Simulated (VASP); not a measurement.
Write the native input for VASP 6.6.1 that does the following.

| Item | Value |
| --- | --- |
| Task | single point |
| Functional | LDA |
| Potentials or basis | VASP PAW LDA potentials, release 64 (K_sv, Ca_sv, Cl) |
| Cutoff | 520 eV |
| k mesh | 4 × 4 × 4 |
| Occupations | gaussian, width 0.05 eV |
| Spin | no spin polarisation |
| Dipole correction | no |
| Further INCAR settings | ALGO = Normal; EDIFF = 1e-06; NBANDS = 28 |

The structure of KCaCl3 lies in POSCAR:

```
KCaCl3
1.0
    4.9620411600      0.0000000000      0.0000000000
    0.0000000000      4.9620411600      0.0000000000
    0.0000000000      0.0000000000      5.8250048400
K Ca Cl
1 1 3
Direct
    0.0000000000      0.0000000000      0.0000000000
    0.5000000000      0.5000000000      0.5000000000
    0.0000000000      0.5000000000      0.5000000000
    0.5000000000      0.0000000000      0.5000000000
    0.5000000000      0.5000000000      0.0000000000
```

This cell differs from its parent crystal: strain -0.080 along x and y, +0.080 along z.

These files were run (other wordings do the same):

INCAR

```
ALGO = Normal
EDIFF = 1E-6
ENCUT = 520
GGA = CA
ISIF = 2
ISMEAR = 0
LASPH = True
LCHARG = True
LELF = True
LREAL = False
LVHAR = True
LWAVE = False
NBANDS = 28
NELM = 80
PREC = Accurate
SIGMA = 0.05
```

KPOINTS

```
k-points
0
Gamma
  4 4 4
```

Potentials or basis: VASP PAW LDA potentials, release 64 (K_sv, Ca_sv, Cl).

Command:

```console
$ cat potpaw_LDA.64/K_sv/POTCAR potpaw_LDA.64/Ca_sv/POTCAR potpaw_LDA.64/Cl/POTCAR > POTCAR
$ mpirun -np 1 vasp_std > vasp.out
```

Results of the run:

The pressure is 1.2 GPa. The band gap on the k mesh is 4.22 eV (least direct gap 4.63 eV).

Caveat: the cell differs from its parent crystal (strain -0.080 along x and y, +0.080 along z); the stress differs along the axes, from -4 to 4 GPa.

Wall time 26 s on 1 thread of Intel Xeon 8481C, with other jobs on the host, peak memory 0.25 GiB.
